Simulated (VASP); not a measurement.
Write the native input for VASP 6.6.1 that does the following.

| Quantity | Value |
| --- | --- |
| Task | single point |
| Functional | PBE |
| Potentials or basis | VASP PAW PBE potentials, release 64 (Zn, Se) |
| Cutoff | 500 eV |
| k mesh | 9 × 9 × 9 |
| Occupations | gaussian, width 0.01 eV |
| Spin | no spin polarisation |
| Dipole correction | no |
| Further INCAR settings | ALGO = Normal; EDIFF = 1e-06; NBANDS = 16 |

The structure of ZnSe (pbe) lies in POSCAR:

```
ZnSe
1.0
    0.0468278286      2.9003465265      2.9003465265
    2.9003465265      0.0468278286      2.9003465265
    2.9003465265      2.9003465265      0.0468278286
Zn Se
1 1
Direct
    0.0012118169      0.0012118169      0.0012118169
    0.2487881831      0.2487881831      0.2487881831
```

One way to write it, as run:

INCAR

```
ALGO = Normal
EDIFF = 1E-6
ENCUT = 500
GGA = PE
GGA_COMPAT = F
ISIF = 2
ISMEAR = 0
LASPH = T
LCHARG = F
LREAL = F
LWAVE = F
NBANDS = 16
NELM = 120
PREC = Accurate
SIGMA = 0.01
```

KPOINTS

```
k-points
0
Gamma
  9 9 9
```

Potentials or basis: VASP PAW PBE potentials, release 64 (Zn, Se).

Command:

```sh
$ cat potpaw_PBE.64/Zn/POTCAR potpaw_PBE.64/Se/POTCAR > POTCAR
$ mpirun -np 1 vasp_std > vasp.out
```

It gave:

```json
{
  "Pressure": "-0.4 GPa",
  "Band gap on the k mesh": "1.06 eV, direct"
}
```

Run time: 67 s on 1 thread of Intel(R) Xeon(R) Platinum 8259CL CPU @ 2.50GHz (Skylake/Cascade Lake), with other jobs on the host, peak memory 0.21 GiB.
